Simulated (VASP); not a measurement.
Here is a VASP 6.6.1 calculation.

Contents of INCAR:

```
PREC = Accurate
ENCUT = 600
EDIFF = 1E-7
ISMEAR = -1
SIGMA = 0.05
LREAL = F
LASPH = T
NELM = 100
ALGO = Normal
ISIF = 3
LWAVE = F
LCHARG = F
GGA = CA
IBRION = 2
NSW = 80
EDIFFG = -0.01
```

The input KPOINTS:

```
regular mesh
0
Gamma
  5 5 5
```

File POSCAR:

```
Y
1.0
    4.8967992153      0.0000000000      0.0000000000
    0.0000000000      4.8967992153      0.0000000000
    0.0000000000      0.0000000000      4.8967992153
Y
4
Direct
    0.0000000000      0.0000000000      0.0000000000
    0.0000000000      0.5000000000      0.5000000000
    0.5000000000      0.0000000000      0.5000000000
    0.5000000000      0.5000000000      0.0000000000
```

Potentials or basis: VASP PAW LDA potentials, release 64 (Y_sv).

The run is started by

```sh
$ cat potpaw_LDA.64/Y_sv/POTCAR > POTCAR
$ mpirun -np 1 vasp_std > vasp.out
```

Task: Predict the band gap on the k mesh.

Result: Zero (bands 22 and 23 overlap by 1.75 eV).

Task: Estimate the relaxed cell.

Result: a = 4.889 Å, b = 4.889 Å, c = 4.889 Å, α = 90.00°, β = 90.00°, γ = 90.00°.

Task: Estimate the relaxed volume.

Result: 29.22 Å³/atom.

Final structure:
```
CELL_PARAMETERS angstrom
4.88912 0.00000 0.00000
0.00000 4.88912 0.00000
0.00000 0.00000 4.88912
ATOMIC_POSITIONS crystal
Y 0.00000 0.00000 0.00000
Y 0.00000 0.50000 0.50000
Y 0.50000 0.00000 0.50000
Y 0.50000 0.50000 0.00000
```

The LDA cell relaxation behind this (4 atoms in its input) took 90 s (wall time) on one MPI rank of Intel Xeon (Emerald Rapids). The host was shared with other jobs, which can slow a run.
